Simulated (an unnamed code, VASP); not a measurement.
**WSe2 in VASP and in the unnamed code**

```
W Se
1.0
     3.31442    0.00000    0.00000
    -1.65721    2.87037    0.00000
     0.00000    0.00000   31.23778
W Se
1 2
Cartesian
  0.0000 1.9136 9.0000
  1.6572 0.9568 10.6609
  1.6572 0.9568 7.3391
```

Alike in both runs: task single point; functional PBE; k mesh 12 × 12 × 1; occupations fermi-dirac, width 0.02 eV; no spin polarisation.

|  | VASP | unnamed code |
| --- | --- | --- |
| version | VASP 6.6.1 | unnamed code |
| potentials or method | VASP PAW PBE potentials, release 64 (W_sv, Se) | plane waves, PAW |
| plane-wave cutoff (eV) | 520 | 420 |
| valence electrons in the cell | 26 | 46 |

The unnamed code gave:

```
gap on the k mesh at the Fermi level (eV) : 1.53
rms of the force components (eV/Å)        : 0.160
```

What did VASP give for the same quantities?

gap on the k mesh at the Fermi level (eV): 1.53; rms of the force components (eV/Å): 0.182.

Atom by atom the forces differ by 0.022 eV/Å (rms over components). VASP's potentials hold 26 valence electrons a cell and the unnamed code's 46, so a difference there can come from the potentials and not from the codes.

Neither program's run includes spin-orbit coupling.

Run times:

- unnamed code: 5.9 s of wall time on 2 threads of an AMD EPYC 7R13 (Zen 3), started by `dft run input.yaml --threads 2 --pin off --max-ram 18432MiB --backend cpu --events-out ev --progress --plain --runs-dir out`.

Each run was timed once on a host shared with other jobs, which can slow it. A run may also have computed things that aren't shown. The unnamed code was a development build.
